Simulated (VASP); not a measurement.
Sc3Al: single point with PBEsol

Sc3Al:

```xyz
4
Lattice="4.3748 0.0000 0.0000 0.0000 4.3748 -0.1094 0.0000 -0.1094 4.3748" Properties=species:S:1:pos:R:3 pbc="T T T"
Sc    2.1874   -0.0547    2.1874
Sc    0.0000    2.1327    2.1327
Sc    2.1874    2.1874   -0.0547
Al    0.0000    0.0000    0.0000
```

This cell differs from its parent crystal: strain -0.0500 x Voigt [0, 0, 0, 1, 0, 0].

- Program: VASP 6.6.1
- Task: single point
- Functional: PBEsol
- Potentials or basis: VASP PAW PBE potentials, release 64 (Sc_sv, Al)
- Cutoff: 520 eV
- k mesh: 12 × 12 × 12
- Occupations: gaussian, width 0.15 eV
- Spin: no spin polarisation
- Dipole correction: no
- Further INCAR settings: ALGO = Fast; EDIFF = 1e-06; NBANDS = 26

| Quantity | Value |
| --- | --- |
| Pressure | 0.3 GPa |
| Band gap on the k mesh | zero (bands 18 and 19 overlap by 1.19 eV) |

Stress tensor (GPa, compression positive):
```
0.08 0.00 0.00
0.00 0.34 2.76
0.00 2.76 0.34
```

Levels at points of the mesh, in eV from the Fermi level:
| k point | band 14 | band 15 | band 16 | band 17 | band 18 | band 19 | band 20 | band 21 | band 22 | band 23 |
| --- | --- | --- | --- | --- | --- | --- | --- | --- | --- | --- |
| (0.00, 0.00, 0.00) | -2.58 | -1.06 | -1.05 | -0.50 | -0.45 | -0.37 | 0.68 | 0.71 | 0.78 | 2.23 |
| (0.50, 0.00, 0.00) | -4.06 | -1.36 | -0.88 | -0.72 | 0.08 | 0.19 | 0.87 | 0.97 | 1.59 | 1.63 |
| (0.00, 0.50, 0.00) | -4.06 | -1.36 | -0.81 | -0.79 | 0.09 | 0.17 | 0.92 | 0.93 | 1.62 | 1.63 |
| (0.50, 0.50, 0.00) | -2.81 | -2.81 | -1.46 | -0.96 | 0.22 | 0.49 | 0.52 | 1.14 | 1.15 | 1.85 |
| (0.00, 0.50, 0.50) | -2.94 | -2.67 | -1.45 | -0.96 | 0.23 | 0.33 | 0.65 | 1.13 | 1.17 | 1.84 |
| (0.50, 0.50, 0.50) | -1.58 | -1.50 | -1.41 | -1.22 | -1.11 | -0.96 | 0.58 | 1.28 | 1.45 | 1.65 |

It took 21 min on 1 thread of Intel Xeon 8259CL, with other jobs on the host, peak memory 0.62 GiB.

Caveat: the cell differs from its parent crystal (strain -0.0500 x Voigt [0, 0, 0, 1, 0, 0]); the PAW data sets were made with another functional, which shifts forces and pressure a little.
